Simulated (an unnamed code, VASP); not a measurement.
B3C2Br in VASP and in the unnamed code

```
B C Br
1.0
     3.46609    0.00000    0.00000
     0.00000    3.46609    0.00000
     0.00000    0.00000    7.10873
B C Br
3 2 1
Cartesian
  0.0000 0.0000 3.9026
  1.7330 1.7330 5.0191
  0.0000 0.0000 5.5003
  1.7330 0.0000 5.1664
  0.0000 1.7330 5.1664
  0.0000 0.0000 2.0441
```

Alike in both runs: functional PBE; k mesh 4 × 4 × 4; occupations gaussian, width 0.1 eV; collinear spin.

The unnamed code relaxed the structure, and its values are those at the end. VASP's run is a single point on that final structure, the one shown.

|  | VASP | unnamed code |
| --- | --- | --- |
| version | VASP 6.6.1 | unnamed code |
| potentials or method | VASP PAW PBE potentials, release 64 (B, C, Br) | scalar-relativistic, plane waves, PAW |
| plane-wave cutoff (eV) | 520 | 420 |
| valence electrons in the cell | 24 | 24 |

```tsv
	VASP	unnamed code	unnamed code less VASP
gap on the k mesh at the Fermi level (eV)	none	none	-
pressure (GPa)	0.1	0.1	-0.04
rms of the force components (eV/Å)	0.011	0.008	-0.0036
net moment per atom (μB)	0.00	0.00	0.000
```

A gap of «none» marks a metal or a gap that the smearing closes. The functional is the same, so the differences come from potentials, cutoffs and numerics. The unnamed code's warnings: seeded moment not kept.

The k mesh is coarse, so the values compare programs but aren't converged.

Time and hardware:

- unnamed code: 194 s of wall time on 1 thread of an Arm Neoverse V2, started by `dft run input.yaml --threads 1 --pin off --max-ram 2560MiB --backend cpu --events-out ev --progress --plain --runs-dir out`.

Each time is that of a single run on a host shared with other jobs, which can slow it. The unnamed code's time covers its whole relaxation, of 21 steps. The unnamed code was a development build. These times show the scale of the cost.
